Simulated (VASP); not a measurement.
# Ti16O31F (a cell with a defect) in VASP: single point with PBE

Aim: the single point of Ti16O31F (a cell with a defect) with PBE.

Program: VASP 6.6.1. These are calculated values, not measurements. Logs are shortened: lines on timing, memory, paths and dates and some standing lists are left out, and cuts for length are marked.

### 1 The cell of the first run

The cell holds a defect, 48 atoms: a = 7.613 Å, b = 7.613 Å, c = 15.579 Å, α = 124.69°, β = 124.69°, γ = 59.31°.

### 2 Single point, PBE

Input file INCAR:

```
SYSTEM = Ti16O31F
ALGO = Normal ; EDIFF = 1E-7
ENCUT = 520 ; GGA = PE
ISIF = 2 ; ISMEAR = -1
LASPH = .TRUE. ; LCHARG = .FALSE.
LREAL = Auto ; LWAVE = .FALSE.
NBANDS = 222 ; NELECT = 384.0
NELM = 100 ; PREC = Accurate
SIGMA = 0.01
```

Input file KPOINTS:

```
k-points
0
G
  3 3 2
  0 0 0
```

Input file POSCAR:

```
Ti16O31F
1.0
   -1.9283261078      3.7669370000      6.3289668713
   -1.9283261078     -3.7669370000      6.3289668713
   14.2354804940      0.0000000000     -6.3289668713
Ti F O
16 1 31
Direct
    0.7632069436      0.7632069436      0.8055636580
    0.2643763031      0.2643763031      0.8070669241
    0.2616962604      0.7604560198      0.3053607269
    0.7604560198      0.2616962604      0.3053607269
    0.4143309989      0.4143309989      0.1022033060
    0.9059703513      0.9059703513      0.0997265989
    0.9056272895      0.4048541268      0.6006122639
    0.4048541268      0.9056272895      0.6006122639
    0.2436180022      0.2436180022      0.2069201430
    0.7432944502      0.7432944502      0.1948118262
    0.7318028752      0.2410106481      0.6927544394
    0.2410106481      0.7318028752      0.6927544394
    0.5959190465      0.5959190465      0.8998424241
    0.0867671791      0.0867671791      0.8856237852
    0.0900618094      0.5996539105      0.4011329674
    0.5996539105      0.0900618094      0.4011329674
    0.2083495875      0.2083495875      0.0566821348
    0.7148533181      0.7148533181      0.0580776403
    0.7155336050      0.2114985143      0.5583145642
    0.2114985143      0.7155336050      0.5583145642
    0.6735931835      0.6735931835      0.6393593881
    0.1727916317      0.1727916317      0.6400687774
    0.1728521261      0.6714572628      0.1380398326
    0.6714572628      0.1728521261      0.1380398326
    0.0709699239      0.0709699239      0.1353050413
    0.5711929443      0.5711929443      0.1319553183
    0.5644825515      0.0710770969      0.6323616026
    0.0710770969      0.5644825515      0.6323616026
    0.7869981302      0.7869981302      0.9418001888
    0.2838868653      0.2838868653      0.9433746303
    0.2873512770      0.7833113681      0.4417812055
    0.7833113681      0.2873512770      0.4417812055
    0.5407467239      0.5407467239      0.7351310987
    0.0365260170      0.0365260170      0.7359358316
    0.0412910662      0.5415849200      0.2364748368
    0.5415849200      0.0412910662      0.2364748368
    0.9336874201      0.9336874201      0.8669316304
    0.4334542427      0.4334542427      0.8688606943
    0.4342122734      0.9273841286      0.3662152623
    0.9273841286      0.4342122734      0.3662152623
    0.4533350924      0.4533350924      0.2594643207
    0.9580879377      0.9580879377      0.2638186222
    0.9597545180      0.4590400096      0.7645604642
    0.4590400096      0.9597545180      0.7645604642
    0.3247422335      0.3247422335      0.3623765120
    0.8288300081      0.8288300081      0.3622155529
    0.8261025215      0.3283752866      0.8608338106
    0.3283752866      0.8261025215      0.8608338106
```

Potentials or basis: VASP PAW PBE potentials, release 64 (Ti_sv, F, O).

Run with:

```sh
> cat potpaw_PBE.64/Ti_sv/POTCAR potpaw_PBE.64/F/POTCAR potpaw_PBE.64/O/POTCAR > POTCAR
> mpirun -np 1 vasp_std > vasp.out
```

OUTCAR:

```text
SYSTEM = Ti16O31F
   EDIFF = 1E-7
   ENCUT = 520
   GGA = PE
   ISIF = 2
   ISMEAR = -1
   LASPH = .TRUE.
   LREAL = Auto
   NELECT = 384.0
   NELM = 100
   PREC = Accurate

 ion  position               nearest neighbor table
   1  0.763  0.763  0.806-  37 1.78  29 1.93  43 1.97  44 1.97  21 2.02  33 2.37
   2  0.264  0.264  0.807-  38 1.76  30 1.96  43 1.97  44 1.97  22 2.03  34 2.44
   3  0.262  0.760  0.305-  39 1.78  31 1.93  42 1.97  41 1.98  23 2.04  35 2.35
   4  0.760  0.262  0.305-  40 1.78  32 1.93  42 1.97  41 1.98  24 2.04  36 2.35
   5  0.414  0.414  0.102-  26 1.81  30 1.87  23 1.94  24 1.94  41 2.15  17 2.32
   6  0.906  0.906  0.100-  29 1.86  25 1.87  23 1.95  24 1.95  18 2.16  42 2.17
[... 8 lines left out ...]
  15  0.090  0.600  0.401-  20 1.85  40 1.86  46 1.91  45 1.98  31 2.16  35 2.17
  16  0.600  0.090  0.401-  19 1.85  39 1.86  46 1.91  45 1.98  32 2.16  36 2.17
  17  0.208  0.208  0.057-  14 2.02   9 2.07   5 2.32
[... 17 lines left out ...]
  35  0.041  0.542  0.236-   9 1.94  10 1.96  15 2.17   3 2.35
  36  0.542  0.041  0.236-   9 1.94  10 1.96  16 2.17   4 2.35
  37  0.934  0.934  0.867-   1 1.78  14 1.85
  38  0.433  0.433  0.869-   2 1.76  13 1.87
  39  0.434  0.927  0.366-   3 1.78  16 1.86
  40  0.927  0.434  0.366-   4 1.78  15 1.86
  41  0.453  0.453  0.259-   3 1.98   4 1.98   5 2.15   9 2.32
  42  0.958  0.958  0.264-   3 1.97   4 1.97   6 2.17  10 2.29
  43  0.960  0.459  0.765-   2 1.97   1 1.97   7 2.15  11 2.37
  44  0.459  0.960  0.765-   2 1.97   1 1.97   8 2.15  12 2.37
  45  0.325  0.325  0.362-   9 1.90  15 1.98  16 1.98
  46  0.829  0.829  0.362-  15 1.91  16 1.91  10 2.05
  47  0.826  0.328  0.861-  14 1.92  13 1.94  11 2.04
  48  0.328  0.826  0.861-  14 1.92  13 1.94  12 2.04

  Warning from LATTYP: Got some problem with cell dimensions!
  Tried to take original basis but could not verify dimensions!
  LATTYP: Found a base centered monoclinic cell.
 ALAT       =    13.2324243034
 B/A-ratio  =     0.5693494878
 C/A-ratio  =     0.9186760310
 COS(beta)  =    -0.2491902510

  Lattice vectors:

 A1 = (   1.9283261078,  -3.7669370000,  -6.3289668713)
 A2 = (   1.9283261078,   3.7669370000,  -6.3289668713)
 A3 = (  10.3788282784,  -0.0000000000,   6.3289668713)

Analysis of symmetry for initial positions (statically):
=====================================================================
 Subroutine PRICEL returns:
 Original cell was already a primitive cell.

 Routine SETGRP: Setting up the symmetry group for a
 base centered monoclinic supercell.

 Subroutine GETGRP returns: Found  2 space group operations
 (whereof  2 operations were pure point group operations)
 out of a pool of  4 trial point group operations.

The static configuration has the point symmetry C_1h.

Analysis of symmetry for dynamics (positions and initial velocities):
=====================================================================
 Subroutine PRICEL returns:
 Original cell was already a primitive cell.

 Routine SETGRP: Setting up the symmetry group for a
 base centered monoclinic supercell.

 Subroutine GETGRP returns: Found  2 space group operations
 (whereof  2 operations were pure point group operations)
 out of a pool of  4 trial point group operations.

The dynamic configuration has the point symmetry C_1h.

 Subroutine INISYM returns: Found  2 space group operations
 (whereof  2 operations are pure point group operations),
 and found     1 'primitive' translations

----------------------------------------------------------------------------------------

                                     Primitive cell

  volume of cell :     586.8253

  direct lattice vectors                    reciprocal lattice vectors
    -1.928326108  3.766937000  6.328966871     0.040626776  0.132733837  0.091380107
    -1.928326108 -3.766937000  6.328966871     0.040626776 -0.132733837  0.091380107
    14.235480494  0.000000000 -6.328966871     0.081253551  0.000000000  0.024756544

  length of vectors
     7.613414319  7.613414319 15.578983489     0.166190043  0.166190043  0.084941309

  position of ions in fractional coordinates (direct lattice)
     0.763206944  0.763206944  0.805563658
     0.264376303  0.264376303  0.807066924
     0.261696260  0.760456020  0.305360727
     0.760456020  0.261696260  0.305360727
     0.414330999  0.414330999  0.102203306
     0.905970351  0.905970351  0.099726599
[... 40 lines left out ...]
     0.826102521  0.328375287  0.860833811
     0.328375287  0.826102521  0.860833811

  ion indices of the primitive-cell ions
   primitive index   ion index
                 1           1
                 2           2
                 3           3
                 4           4
                 5           5
                 6           6
[... 40 lines left out ...]
                47          47
                48          48

----------------------------------------------------------------------------------------

 KPOINTS: k-points

Automatic generation of k-mesh.
 Grid dimensions read from file:
 generate k-points for:    3    3    2

 Generating k-lattice:

  Cartesian coordinates                     Fractional coordinates (reciprocal lattice)
     0.013542259  0.044244612  0.030460036     0.333333333  0.000000000  0.000000000
     0.013542259 -0.044244612  0.030460036     0.000000000  0.333333333  0.000000000
     0.040626776  0.000000000  0.012378272     0.000000000  0.000000000  0.500000000

  Length of vectors
     0.055396681  0.055396681  0.042470655

  Shift w.r.t. Gamma in fractional coordinates (k-lattice)
     0.000000000  0.000000000  0.000000000

 Subroutine IBZKPT returns following result:
 ===========================================

 Found      8 irreducible k-points:

 Following reciprocal coordinates:
            Coordinates               Weight
  0.000000  0.000000  0.000000      1.000000
  0.333333  0.000000 -0.000000      4.000000
  0.333333  0.333333 -0.000000      2.000000
 -0.333333  0.333333  0.000000      2.000000
  0.000000  0.000000  0.500000      1.000000
  0.333333  0.000000  0.500000      4.000000
  0.333333  0.333333  0.500000      2.000000
 -0.333333  0.333333  0.500000      2.000000
   k-points           NKPTS =      8   k-points in BZ     NKDIM =      8   number of bands    NBANDS=    222
   number of dos      NEDOS =    301   number of ions     NIONS =     48
   total plane-waves  NPLWV = 432000
   dimension x,y,z NGX =    60 NGY =   60 NGZ =  120
   dimension x,y,z NGXF=   120 NGYF=  120 NGZF=  240
   ions per type =              16   1  31
   NGX,Y,Z   is equivalent  to a cutoff of  13.10, 13.10, 12.81 a.u.
   NGXF,Y,Z  is equivalent  to a cutoff of  26.20, 26.20, 25.61 a.u.
 SYSTEM =  Ti16O31F
   PREC   = accura    normal or accurate (medium, high low for compatibility)
   ISTART =      0    job   : 0-new  1-cont  2-samecut
   ICHARG =      2    charge: 1-file 2-atom 10-const
   ISPIN  =      1    spin polarized calculation?
   LNONCOLLINEAR =      F non collinear calculations
   LSORBIT =      F    spin-orbit coupling
   LASPH  =      T    aspherical Exc in radial PAW
   ENCUT  =  520.0 eV  38.22 Ry    6.18 a.u.  14.16 14.16 28.97*2*pi/ulx,y,z
   NELM   =    100;   NELMIN=  2; NELMDL= -5     # of ELM steps
   EDIFF  = 0.1E-06   stopping-criterion for ELM
   LREAL  =      T    real-space projection
   EDIFFG = 0.1E-05   stopping-criterion for IOM
   NSW    =      0    number of steps for IOM
   IBRION =     -1    ionic relax: 0-MD 1-quasi-New 2-CG
   NFREE  =      0    steps in history (QN), initial steepest desc. (CG)
   ISIF   =      2    stress and relaxation
   ISYM   =      2    0-nonsym 1-usesym 2-fastsym
   POTIM  = 0.5000    time-step for ionic-motion
   TEBEG  =    0.0;   TEEND  =   0.0 temperature during run
   PSTRESS=    0.0 pullay stress
   NELECT =     384.0000    total number of electrons
   NUPDOWN=      -1.0000    fix difference up-down
   EMIN   =  10.00;   EMAX   =-10.00  energy-range for DOS
   EFERMI =   0.00;   METHOD = LEGACY
   ISMEAR =    -1;   SIGMA  =   0.01  broadening in eV -4-tet -1-fermi 0-gaus
   EFERMI_NEDOS =   21; number of points for ismear=-14 and -15
   IALGO  =     38    algorithm
   IMIX   =      4    mixing-type and parameters
     AMIX     =   0.40;   BMIX     =  1.00
     AMIX_MAG =   1.60;   BMIX_MAG =  1.00
  volume/ion in A,a.u.               =      12.23        82.50
  Fermi-wavevector in a.u.,A,eV,Ry     =   1.421289  2.685846 27.484606  2.020062
  Thomas-Fermi vector in A             =   2.542114
   LORBIT       =      0    0 simple, 1 ext, 2 COOP (PROOUT), +10 PAW based schemes
   GGA     = PE    functional components
   LHFCALC =     F    Hartree Fock is set to
   AEXX    =    0.0000 exact exchange contribution
   IVDW    =     0    specifies the selected vdW correction
   LEPSILON=     F    determine dielectric tensor
   LRPA    =     F    only Hartree local field effects (RPA)
 non-spin polarized calculation
  energy-cutoff  :      520.00
  volume of cell :      586.83
 maximum number of plane-waves:     15830
 NGX is ok and might be reduce to    60

 number of electron     384.0000012 magnetization

 Free energy of the ion-electron system (eV)
  ---------------------------------------------------
  ext. energy  EPLUGINS =         0.00000000
  ---------------------------------------------------
  free energy    TOTEN  =      -433.37650104 eV

  energy without entropy =     -433.37650104  energy(sigma->0) =     -433.37650104

 E-fermi :   2.7640     XC(G=0): -10.2355

 val. band max:        2.4805275966   @ k =   0.0000   0.0000   0.5000
 cond. band min:       5.1924059679   @ k =   0.0000   0.0000   0.0000
 fundamental gap:      2.7118783713
 Fermi energy:         2.7639539706

 k-point     1 :       0.0000    0.0000    0.0000
  band No.  band energies     occupation
      1     -53.9560      2.00000
      2     -53.7461      2.00000
      3     -53.7347      2.00000
      4     -53.7295      2.00000
      5     -53.7237      2.00000
      6     -53.7201      2.00000
[... 1645 lines left out ...]
    203       5.8212      0.00000
    204       5.8443      0.00000
 [bands above 204 left out]

------------------------ aborting loop because EDIFF is reached ----------------------------------------

  FORCE on cell =-STRESS in cart. coord.  units (eV):
  Direction    XX          YY          ZZ          XY          YZ          ZX
  --------------------------------------------------------------------------------------
  -------------------------------------------------------------------------------------
  Total       -8.7071695     -9.3069242     -6.7896498      0.0000000      0.0000000     -0.2715751
  in kB      -23.7727136    -25.4101915    -18.5374134      0.0000000      0.0000000     -0.7414667
  external PRESSURE =     -22.5734395 kB  Pullay stress =       0.0000000 kB

 VOLUME and BASIS-vectors are now :
 -----------------------------------------------------------------------------
  energy-cutoff  :      520.00
  volume of cell :      586.83
      direct lattice vectors                 reciprocal lattice vectors
    -1.928326108  3.766937000  6.328966871     0.040626776  0.132733837  0.091380107
    -1.928326108 -3.766937000  6.328966871     0.040626776 -0.132733837  0.091380107
    14.235480494  0.000000000 -6.328966871     0.081253551  0.000000000  0.024756544

 POSITION                                       TOTAL-FORCE (eV/Angst)
 -----------------------------------------------------------------------------------
      8.52416      0.00000      4.56224        -0.004402      0.000000     -0.074800
     10.46938      0.00000     -1.76144         0.002206      0.000000     -0.091082
      2.37591     -1.87880      4.53655        -0.004045      0.000734     -0.071075
      2.37591      1.87880      4.53655        -0.004045     -0.000734     -0.071075
     -0.14302      0.00000      4.59773         0.030093      0.000000     -0.044826
     -2.07436      0.00000     10.83655         0.037979      0.000000     -0.008220
[... 40 lines left out ...]
     10.02817      1.87491      1.85846         0.011620     -0.008014     -0.004359
     10.02817     -1.87491      1.85846         0.011620      0.008014     -0.004359
 -----------------------------------------------------------------------------------
    total drift:                                0.031073      0.000000      0.058737

  FREE ENERGIE OF THE ION-ELECTRON SYSTEM (eV)
  ---------------------------------------------------
  free  energy   TOTEN  =      -433.3765010353 eV

  energy  without entropy=     -433.3765010353  energy(sigma->0) =     -433.37650104
```

Wall time 52 min (1 thread of Intel Xeon 6975P-C (Granite Rapids), shared host); peak memory 1.2 GiB.

Results:

- Free energy: -433.3765 eV
- Largest force: 0.126 eV/Å

Forces on the atoms (eV/Å):
```
Ti  -0.004  0.000 -0.075
Ti   0.002  0.000 -0.091
Ti  -0.004  0.001 -0.071
Ti  -0.004 -0.001 -0.071
Ti   0.030  0.000 -0.045
Ti   0.038  0.000 -0.008
Ti   0.022  0.001 -0.029
Ti   0.022 -0.001 -0.029
Ti  -0.063  0.000  0.108
Ti   0.008  0.000  0.063
Ti   0.010  0.015  0.086
Ti   0.010 -0.015  0.086
Ti  -0.027  0.000  0.032
Ti   0.048  0.000  0.061
Ti  -0.027  0.016  0.027
Ti  -0.027 -0.016  0.027
F    0.006  0.000 -0.012
O    0.024  0.000  0.009
O    0.027  0.004  0.017
O    0.027 -0.004  0.017
O   -0.010  0.000 -0.002
O   -0.009  0.000  0.001
O   -0.009  0.003  0.002
O   -0.009 -0.003  0.002
O   -0.020  0.000 -0.070
O   -0.017  0.000  0.004
O   -0.020 -0.003 -0.052
O   -0.020  0.003 -0.052
O   -0.026  0.000 -0.018
O   -0.022  0.000 -0.029
O   -0.024  0.003 -0.013
O   -0.024 -0.003 -0.013
O    0.001  0.000  0.018
O   -0.032  0.000  0.016
O   -0.003 -0.007  0.011
O   -0.003  0.007  0.011
O    0.015  0.000  0.017
O    0.021  0.000  0.060
O    0.015  0.006  0.046
O    0.015 -0.006  0.046
O    0.000  0.000 -0.018
O   -0.004  0.000 -0.013
O   -0.002  0.000 -0.019
O   -0.002  0.000 -0.019
O    0.049  0.000 -0.006
O    0.000  0.000 -0.005
O    0.012 -0.008 -0.004
O    0.012  0.008 -0.004
```

Caveat: the cell carries a net charge on a neutralising background, which shifts energy and pressure; the cell is charged against a uniform background, so pressure and absolute levels hang on convention.
